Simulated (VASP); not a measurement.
# AlN (F-43m) in VASP: elastic constants with PBE

Aim: the elastic constants of AlN with PBE.

Everything below comes from runs of VASP 6.6.1. Logs are shortened: lines on timing, memory, paths and dates and some standing lists are left out, and cuts for length are marked.

### Step 1. The cell of the first run

The structure is cubic, space group F-43m (No. 216). The conventional cell has a = 4.319 Å, b = 4.319 Å, c = 4.319 Å, α = 90.00°, β = 90.00°, γ = 90.00°. Within 2.5 Å of Al (site symmetry -43m) lie 4 N at 1.87 Å. Within 2.5 Å of N (site symmetry -43m) lie 4 Al at 1.87 Å.

### Step 2. Elastic constants, PBE

File INCAR:

```
SYSTEM = AlN
PREC = Accurate ; ENCUT = 600
EDIFF = 1E-8 ; ISMEAR = 0
SIGMA = 0.01 ; LREAL = .False.
LASPH = .True. ; NELM = 60
ALGO = Normal ; ISIF = 3
LWAVE = .False. ; LCHARG = .False.
GGA = PE ; IBRION = 6
NFREE = 2 ; POTIM = 0.015
NSW = 1
```

File KPOINTS:

```
Automatic mesh
0
Gamma
  10 10 10
  0 0 0
```

File POSCAR:

```
AlN
1.0
    0.0000000000      2.1596000000      2.1596000000
    2.1596000000      0.0000000000      2.1596000000
    2.1596000000      2.1596000000      0.0000000000
Al N
1 1
Direct
    0.0000000000      0.0000000000      0.0000000000
    0.2500000000      0.2500000000      0.2500000000
```

Potentials or basis: VASP PAW PBE potentials, release 64 (Al, N).

Run with:

```bash
> cat potpaw_PBE.64/Al/POTCAR potpaw_PBE.64/N/POTCAR > POTCAR
> mpirun -np 1 vasp_std > vasp.out
```

OUTCAR:

```text
SYSTEM = AlN
   PREC = Accurate
   ENCUT = 600
   EDIFF = 1E-8
   ISMEAR = 0
   LREAL = .False.
   LASPH = .True.
   NELM = 60
   ISIF = 3
   GGA = PE
   IBRION = 6
   NFREE = 2
   POTIM = 0.015
   NSW = 1

 ion  position               nearest neighbor table
   1  0.000  0.000  0.000-   2 1.87   2 1.87   2 1.87   2 1.87
   2  0.250  0.250  0.250-   1 1.87   1 1.87   1 1.87   1 1.87

  LATTYP: Found a face centered cubic cell.
 ALAT       =     4.3192000000

  Lattice vectors:

 A1 = (   0.0000000000,   2.1596000000,   2.1596000000)
 A2 = (   2.1596000000,   0.0000000000,   2.1596000000)
 A3 = (   2.1596000000,   2.1596000000,   0.0000000000)

Analysis of symmetry for initial positions (statically):
=====================================================================
 Subroutine PRICEL returns:
 Original cell was already a primitive cell.

 Routine SETGRP: Setting up the symmetry group for a
 face centered cubic supercell.

 Subroutine GETGRP returns: Found 24 space group operations
 (whereof 24 operations were pure point group operations)
 out of a pool of 48 trial point group operations.

The static configuration has the point symmetry T_d .

Analysis of symmetry for dynamics (positions and initial velocities):
=====================================================================
 Subroutine PRICEL returns:
 Original cell was already a primitive cell.

 Routine SETGRP: Setting up the symmetry group for a
 face centered cubic supercell.

 Subroutine GETGRP returns: Found 24 space group operations
 (whereof 24 operations were pure point group operations)
 out of a pool of 48 trial point group operations.

The dynamic configuration has the point symmetry T_d .

 Subroutine INISYM returns: Found 24 space group operations
 (whereof 24 operations are pure point group operations),
 and found     1 'primitive' translations

----------------------------------------------------------------------------------------

                                     Primitive cell

  volume of cell :      20.1442

  direct lattice vectors                    reciprocal lattice vectors
     0.000000000  2.159600000  2.159600000    -0.231524356  0.231524356  0.231524356
     2.159600000  0.000000000  2.159600000     0.231524356 -0.231524356  0.231524356
     2.159600000  2.159600000  0.000000000     0.231524356  0.231524356 -0.231524356

  length of vectors
     3.054135609  3.054135609  3.054135609     0.401011948  0.401011948  0.401011948

  position of ions in fractional coordinates (direct lattice)
     0.000000000  0.000000000  0.000000000
     0.250000000  0.250000000  0.250000000

  ion indices of the primitive-cell ions
   primitive index   ion index
                 1           1
                 2           2

----------------------------------------------------------------------------------------

 KPOINTS: Automatic mesh

Automatic generation of k-mesh.
 Grid dimensions read from file:
 generate k-points for:   10   10   10

 Generating k-lattice:

  Cartesian coordinates                     Fractional coordinates (reciprocal lattice)
    -0.023152436  0.023152436  0.023152436     0.100000000  0.000000000  0.000000000
     0.023152436 -0.023152436  0.023152436     0.000000000  0.100000000  0.000000000
     0.023152436  0.023152436 -0.023152436     0.000000000  0.000000000  0.100000000

  Length of vectors
     0.040101195  0.040101195  0.040101195

  Shift w.r.t. Gamma in fractional coordinates (k-lattice)
     0.000000000  0.000000000  0.000000000

 Subroutine IBZKPT returns following result:
 ===========================================

 Found     47 irreducible k-points:

 Following reciprocal coordinates:
            Coordinates               Weight
  0.000000  0.000000  0.000000      1.000000
  0.100000  0.000000  0.000000      8.000000
  0.200000  0.000000  0.000000      8.000000
  0.300000  0.000000  0.000000      8.000000
  0.400000  0.000000  0.000000      8.000000
  0.500000  0.000000  0.000000      4.000000
[... 46 lines left out ...]
   TEBEG  =    0.0;   TEEND  =   0.0 temperature during run
   PSTRESS=    0.0 pullay stress
   NELECT =       8.0000    total number of electrons
   NUPDOWN=      -1.0000    fix difference up-down
   EMIN   =  10.00;   EMAX   =-10.00  energy-range for DOS
   EFERMI =   0.00;   METHOD = LEGACY
   ISMEAR =     0;   SIGMA  =   0.01  broadening in eV -4-tet -1-fermi 0-gaus
   EFERMI_NEDOS =   21; number of points for ismear=-14 and -15
   IALGO  =     38    algorithm
   IMIX   =      4    mixing-type and parameters
     AMIX     =   0.40;   BMIX     =  1.00
     AMIX_MAG =   1.60;   BMIX_MAG =  1.00
  volume/ion in A,a.u.               =      10.07        67.97
  Fermi-wavevector in a.u.,A,eV,Ry     =   1.203340  2.273982 19.701589  1.448026
  Thomas-Fermi vector in A             =   2.339096
   LORBIT       =      0    0 simple, 1 ext, 2 COOP (PROOUT), +10 PAW based schemes
   GGA     = PE    functional components
   LHFCALC =     F    Hartree Fock is set to
   AEXX    =    0.0000 exact exchange contribution
   IVDW    =     0    specifies the selected vdW correction
   LEPSILON=     F    determine dielectric tensor
   LRPA    =     F    only Hartree local field effects (RPA)
 finite differences with symmetry
 non-spin polarized calculation
 Gauss-broadening in eV      SIGMA  =   0.01
  energy-cutoff  :      600.00
  volume of cell :       20.14
 maximum number of plane-waves:       692
   NGX = 13   NGY = 13   NGZ = 13

--------------------------------------- Ionic step        1  -------------------------------------------

 number of electron       7.9999999 magnetization

 Free energy of the ion-electron system (eV)
  ---------------------------------------------------
  ext. energy  EPLUGINS =         0.00000000
  ---------------------------------------------------
  free energy    TOTEN  =       -14.80577087 eV

  energy without entropy =      -14.80577087  energy(sigma->0) =      -14.80577087

------------------------ aborting loop because EDIFF is reached ----------------------------------------

  FORCE on cell =-STRESS in cart. coord.  units (eV):
  Direction    XX          YY          ZZ          XY          YZ          ZX
  --------------------------------------------------------------------------------------
  -------------------------------------------------------------------------------------
  Total        1.5208924      1.5208924      1.5208924      0.0000000      0.0000000     -0.0000000
  in kB      120.9648294    120.9648294    120.9648294      0.0000000      0.0000000     -0.0000000
  external PRESSURE =     120.9648294 kB  Pullay stress =       0.0000000 kB
[... 89 lines left out ...]
  FREE ENERGIE OF THE ION-ELECTRON SYSTEM (eV)
  ---------------------------------------------------
  free  energy   TOTEN  =       -14.7783698804 eV

  energy  without entropy=      -14.7783698804  energy(sigma->0) =      -14.77836988

[... ionic steps 4 to 14 ...]

--------------------------------------- Ionic step       15  -------------------------------------------

 number of electron       7.9999999 magnetization

------------------------ aborting loop because EDIFF is reached ----------------------------------------
[... 67 lines left out ...]
--------------------------------------- Ionic step       17  -------------------------------------------

 number of electron       7.9999999 magnetization

 Free energy of the ion-electron system (eV)
  ---------------------------------------------------
  ext. energy  EPLUGINS =         0.00000000
  ---------------------------------------------------
  free energy    TOTEN  =       -14.80395172 eV

  energy without entropy =      -14.80395172  energy(sigma->0) =      -14.80395172

 E-fermi :   6.4557     XC(G=0): -11.0817

 val. band max:        6.3320126103   @ k =   0.0000   0.0000   0.0000
 cond. band min:       9.6267533038   @ k =   0.5000   0.5000   0.0000
 fundamental gap:      3.2947406935
 Fermi energy:         6.4556829482

 k-point     1 :       0.0000    0.0000    0.0000
  band No.  band energies     occupation
      1      -8.8872      2.00000
      2       6.2517      2.00000
      3       6.2923      2.00000
      4       6.3320      2.00000
      5      10.7898      0.00000
      6      19.1856      0.00000
      7      19.1907      0.00000
      8      19.1950      0.00000
[... 243 lines left out ...]
 k-point    24 :       0.4000    0.3000    0.0000
  band No.  band energies     occupation
      1      -6.7872      2.00000
      2       2.0667      2.00000
      3       4.5665      2.00000
      4       4.8624      2.00000
      5      11.2792      0.00000
      6      16.0547      0.00000
      7      18.9540      0.00000
      8      21.2657      0.00000

 [... further k-points ...]
[... 5 lines left out ...]
  --------------------------------------------------------------------------------------
  -------------------------------------------------------------------------------------
  Total        1.5203387      1.5269103      1.5269103      0.0000000      0.1681408      0.0000000
  in kB      120.9207892    121.4434696    121.4434696      0.0000000     13.3731546      0.0000000
  external PRESSURE =     121.2692428 kB  Pullay stress =       0.0000000 kB
[... 17 lines left out ...]
  FREE ENERGIE OF THE ION-ELECTRON SYSTEM (eV)
  ---------------------------------------------------
  free  energy   TOTEN  =       -14.8039517153 eV

  energy  without entropy=      -14.8039517153  energy(sigma->0) =      -14.80395172

 INTERNAL STRAIN TENSORS FROM STRAINED CELLS
 ============================================

 INTERNAL STRAIN TENSOR FOR ION    1 for displacements in x,y,z  (eV/Angst):
          X           Y           Z          XY          YZ          ZX
  --------------------------------------------------------------------------------
  x    -0.00000    -0.00000    -0.00000     0.00000    11.21842     0.00000
  y    -0.00000     0.00000    -0.00000     0.00000     0.00000    11.21754
  z    -0.00000    -0.00000     0.00000    11.21811    -0.00000     0.00000

 INTERNAL STRAIN TENSORS FROM DISPLACED ATOMS
 ============================================

 INTERNAL STRAIN TENSOR FOR ION    1 for displacements in x,y,z  (eV/Angst):
          X           Y           Z          XY          YZ          ZX
  --------------------------------------------------------------------------------
  x     0.00000     0.00000     0.00000     0.00000    11.20938     0.00000
  y     0.00000     0.00000     0.00000     0.00000     0.00000    11.20938
  z     0.00000     0.00000     0.00000    11.20938     0.00000     0.00000

 INTERNAL STRAIN TENSOR FOR ION    2 for displacements in x,y,z  (eV/Angst):
          X           Y           Z          XY          YZ          ZX
  --------------------------------------------------------------------------------
  x     0.00000    -0.00000    -0.00000     0.00000   -11.20689     0.00000
  y     0.00000    -0.00000     0.00000     0.00000     0.00000   -11.20689
  z    -0.00000    -0.00000     0.00000   -11.20689     0.00000     0.00000

 Eigenvectors and eigenvalues of the dynamical matrix
 ----------------------------------------------------

   1 f  =   20.706986 THz   130.105828 2PiTHz  690.710695 cm-1    85.637173 meV
             X         Y         Z           dx          dy          dz
      0.000000  0.000000  0.000000     0.584530    0.000000    0.000000
      1.079800  1.079800  1.079800    -0.811372    0.000000    0.000000
[... 21 lines left out ...]
   6 f/i=    0.000810 THz     0.005088 2PiTHz    0.027012 cm-1     0.003349 meV
             X         Y         Z           dx          dy          dz
      0.000000  0.000000  0.000000    -0.022192    0.179237   -0.791016
      1.079800  1.079800  1.079800    -0.015987    0.129126   -0.569865

--------------------------------------------------------------------------------------------------------

 ELASTIC MODULI CONTR FROM IONIC RELAXATION (kBar)
 Direction    XX          YY          ZZ          XY          YZ          ZX
 --------------------------------------------------------------------------------
 XX          -0.0000      0.0000      0.0000     -0.0000      0.0000      0.0000
 YY           0.0000     -0.0000      0.0000     -0.0000     -0.0000     -0.0000
 ZZ           0.0000      0.0000     -0.0000      0.0000     -0.0000      0.0000
 XY          -0.0000     -0.0000      0.0000   -617.8170      0.0000      0.0000
 YZ           0.0000     -0.0000     -0.0000      0.0000   -617.8170      0.0000
 ZX           0.0000     -0.0000      0.0000      0.0000      0.0000   -617.8170
 --------------------------------------------------------------------------------

 TOTAL ELASTIC MODULI (kBar)
 Direction    XX          YY          ZZ          XY          YZ          ZX
 --------------------------------------------------------------------------------
 XX        3119.1954   1861.6660   1861.6660     -0.0000      0.0000      0.0000
 YY        1861.6660   3119.1954   1861.6660     -0.0000     -0.0000     -0.0000
 ZZ        1861.6660   1861.6660   3119.1954      0.0000     -0.0000      0.0000
 XY          -0.0000     -0.0000      0.0000   1900.2412      0.0000     -0.0000
 YZ           0.0000     -0.0000     -0.0000      0.0000   1900.2412      0.0000
 ZX           0.0000     -0.0000      0.0000     -0.0000      0.0000   1900.2412
 --------------------------------------------------------------------------------
```

It took 4.9 min on 1 thread of Intel Xeon Platinum 8259CL at 2.50GHz (Skylake/Cascade Lake), shared host; peak memory 0.25 GiB.

Results:

* Elastic constants C11, C12, C44: 324, 198, 190 GPa
* Voigt bulk modulus: 240 GPa
* Highest phonon frequency at Γ, LO-TO splitting left out: 691 cm⁻¹

Phonon frequencies in cm⁻¹ (negative: imaginary):
```csv
q point,frequencies
"(0.000, 0.000, 0.000)",0 0 0 691 691 691
```

Elastic tensor in Voigt notation (GPa, in the Cartesian axes of the cell as first typed):
```
324 198 198   0   0   0
198 324 198   0   0   0
198 198 324   0   0   0
  0   0   0 190   0   0
  0   0   0   0 190   0
  0   0   0   0   0 190
```

Clamped-ion elastic tensor (GPa):
```
324 198 198   0   0   0
198 324 198   0   0   0
198 198 324   0   0   0
  0   0   0 252   0   0
  0   0   0   0 252   0
  0   0   0   0   0 252
```

Pressure term: the cell is under a pressure of 12.1 GPa, the mean of the first three numbers on OUTCAR's first "in kB" line. By convention, VASP's IBRION = 6 tables give the curvature of the energy in logarithmic strain, while the moduli and stability follow from the slopes of stress against strain. In a stressed cell the two differ by the pressure in the nine constants of the upper-left block (C11, C12, …, C33). So 12.1 GPa was added to those nine, and the others, such as C44, are unchanged. That makes C11 324 GPa in place of 312, and the Voigt bulk modulus 240 GPa in place of 228. The table in the OUTCAR excerpt is as VASP printed it.

Caveat: the cell is under stress, which shifts elastic constants.
